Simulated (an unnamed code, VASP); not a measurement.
# Ti in VASP and in the unnamed code

```xyz
8
Lattice="5.9000 0.0000 0.0000 -2.9500 5.1095 0.0000 0.0000 0.0000 4.6800" Properties=species:S:1:pos:R:3 pbc="T T T"
Ti    0.0000    1.7032    1.1700
Ti    1.4750    0.8516    3.5100
Ti   -1.4750    4.2580    1.1700
Ti    0.0000    3.4064    3.5100
Ti    2.9500    1.7032    1.1700
Ti    4.4250    0.8516    3.5100
Ti    1.4750    4.2580    1.1700
Ti    2.9500    3.4064    3.5100
```

Alike in both runs: task relaxation of cell and atoms; functional PBE; k mesh 8 × 8 × 10; occupations gaussian, width 0.1 eV; no spin polarisation.

```csv
,VASP,unnamed code
version,VASP 6.6.1,unnamed code
potentials or method,"VASP PAW PBE potentials, release 64 (Ti_sv)","scalar-relativistic, plane waves, PAW"
plane-wave cutoff (eV),600,420
valence electrons in the cell,96,96
```

VASP gave:

- gap on the k mesh at the Fermi level, each at its own relaxed structure (eV): none
- relaxed volume (Å³/atom): 17.34
- relaxed length of the cell vector where the two differ most in proportion (Å): 5.872

What did the unnamed code give for the same quantities?

gap on the k mesh at the Fermi level, each at its own relaxed structure (eV): none; relaxed volume (Å³/atom): 17.39; relaxed length of the cell vector where the two differ most in proportion (Å): 5.878.

A gap of «none» marks a metal or a gap that the smearing closes.

Cost of the runs:

- unnamed code: 38 s of wall time on 4 threads of an AMD EPYC 7R13 (Zen 3), started by `dft run input.yaml --threads 4 --pin off --max-ram 8192MiB --backend cpu --events-out ev --progress --plain --runs-dir out`.

Each run was timed once on a host shared with other jobs, which can slow it. The unnamed code's time covers its whole relaxation, of 5 steps. The unnamed code was a development build. These times show the scale of the cost.
